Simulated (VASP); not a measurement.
Write the native input for VASP 6.6.1 that does the following.

```yaml
Task: single point
Functional: r2SCAN
Potentials_or_basis: VASP PAW PBE potentials, release 64 (Te, As)
Cutoff: 550 eV
k_mesh: 6 × 6 × 10
Occupations: gaussian, width 0.1 eV
Spin: no spin polarisation
Dipole_correction: no
Further_INCAR_settings: ALGO = Normal; EDIFF = 1e-06; NBANDS = 26
```

The system is Te2As.

```
CELL_PARAMETERS angstrom
6.69429 0.00000 0.00000
0.00000 6.69429 0.00000
0.00000 0.00000 4.21699
ATOMIC_POSITIONS crystal
Te 0.29904 0.29904 0.00000
Te 0.20096 0.79904 0.50000
Te 0.70096 0.70096 0.00000
Te 0.79904 0.20096 0.50000
As 0.00000 0.00000 0.00000
As 0.50000 0.50000 0.50000
```

These files were run (other wordings do the same):

POSCAR

```
Te2As
1.0
    6.6942937863      0.0000000000      0.0000000000
    0.0000000000      6.6942937863      0.0000000000
    0.0000000000      0.0000000000      4.2169925583
Te As
4 2
Direct
    0.2990415619      0.2990415619      0.0000000000
    0.2009584381      0.7990415619      0.5000000000
    0.7009584381      0.7009584381      0.0000000000
    0.7990415619      0.2009584381      0.5000000000
    0.0000000000      0.0000000000      0.0000000000
    0.5000000000      0.5000000000      0.5000000000
```

INCAR.step1

```
SYSTEM = Te2As
PREC = Accurate
ENCUT = 550
ISMEAR = 0
SIGMA = 0.1
LREAL = .FALSE.
LASPH = .TRUE.
NELM = 120
NBANDS = 26
GGA = PE
ALGO = Normal
EDIFF = 1E-5
LWAVE = .TRUE.
LCHARG = .FALSE.
GGA_COMPAT = .FALSE.
```

INCAR.step2

```
SYSTEM = Te2As
PREC = Accurate
ENCUT = 550
EDIFF = 1E-6
ISMEAR = 0
SIGMA = 0.1
LREAL = .FALSE.
LASPH = .TRUE.
NELM = 120
ALGO = Normal
ISIF = 2
LWAVE = .FALSE.
LCHARG = .FALSE.
METAGGA = R2SCAN
LMIXTAU = .TRUE.
NBANDS = 26
ISTART = 1
GGA_COMPAT = .FALSE.
```

KPOINTS

```
regular mesh
0
G
  6 6 10
  0 0 0
```

Potentials or basis: VASP PAW PBE potentials, release 64 (Te, As).

The run is started by

```bash
$ cat potpaw_PBE.64/Te/POTCAR potpaw_PBE.64/As/POTCAR > POTCAR
$ cp INCAR.step1 INCAR
$ mpirun -np 1 vasp_std > vasp.out
$ cp INCAR.step2 INCAR
$ mpirun -np 1 vasp_std > vasp.out
```

It gave:

The pressure is 0.0 GPa and the band gap on the k mesh is zero (bands 17 and 18 overlap by 1.21 eV).

Caveat: the PAW data sets were made with another functional, which shifts forces and pressure a little; spin-orbit coupling is left out, which moves the levels of the heavy elements.

Wall time 28 min on 1 thread of Oxide Virtual Turin-like Processor, with other jobs on the host, peak memory 0.48 GiB.
